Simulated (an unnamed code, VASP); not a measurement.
# Si4IrPd: VASP beside the unnamed code

```
CELL_PARAMETERS angstrom
-2.87576 2.87576 5.73244
2.87576 -2.87576 5.73244
2.87576 2.87576 -5.73244
ATOMIC_POSITIONS crystal
Si 0.62812 0.62500 0.50312
Si 0.12188 0.62500 0.99688
Si 0.62812 0.12500 0.00312
Si 0.12188 0.12500 0.49688
Si 0.87500 0.37188 0.99688
Si 0.37500 0.87812 0.00312
Si 0.87500 0.87812 0.50312
Si 0.37500 0.37188 0.49688
Pd 0.25000 0.75000 0.50000
Pd 0.50000 0.50000 0.00000
Ir 0.75000 0.25000 0.50000
Ir 0.00000 0.00000 0.00000
```

Alike in both runs: task relaxation of cell and atoms; functional PBE; k mesh 8 × 8 × 8; occupations gaussian, width 0.1 eV; no spin polarisation.

|  | VASP | unnamed code |
| --- | --- | --- |
| version | VASP 6.6.1 | unnamed code |
| potentials or method | VASP PAW PBE potentials, release 64 (Si, Pd, Ir) | scalar-relativistic, plane waves, PAW |
| plane-wave cutoff (eV) | 600 | 420 |
| valence electrons in the cell | 70 | 102 |

```csv
,VASP,unnamed code,unnamed code less VASP
"gap on the k mesh at the Fermi level, each at its own relaxed structure (eV)",none,none,-
relaxed volume (Å³/atom),15.86,15.86,-0.001
relaxed length of the cell vector where the two differ most in proportion (Å),7.037,7.037,-0.0003
```

A gap of «none» marks a metal or a gap that the smearing closes. VASP's potentials hold 70 valence electrons a cell and the unnamed code's 102, so a difference there can come from the potentials and not from the codes.

Neither program's run includes spin-orbit coupling.

Run times:

|  | VASP | unnamed code |
| --- | --- | --- |
| wall time | not given | 70 s |
| run on | 1 core | 1 thread |
| processor | virtual AMD Turin | Intel Xeon 6975P-C (Granite Rapids) |
| launch command | `mpirun -np 1 vasp_std > vasp.out` | `dft run input.yaml --threads 1 --pin off --max-ram 2560MiB --backend cpu --events-out ev --progress --plain --runs-dir out` |

Each run was timed once on a shared host, so it is rough. The unnamed code's time covers its whole relaxation, of 3 steps. The unnamed code was a development build. These times show the scale of the cost.
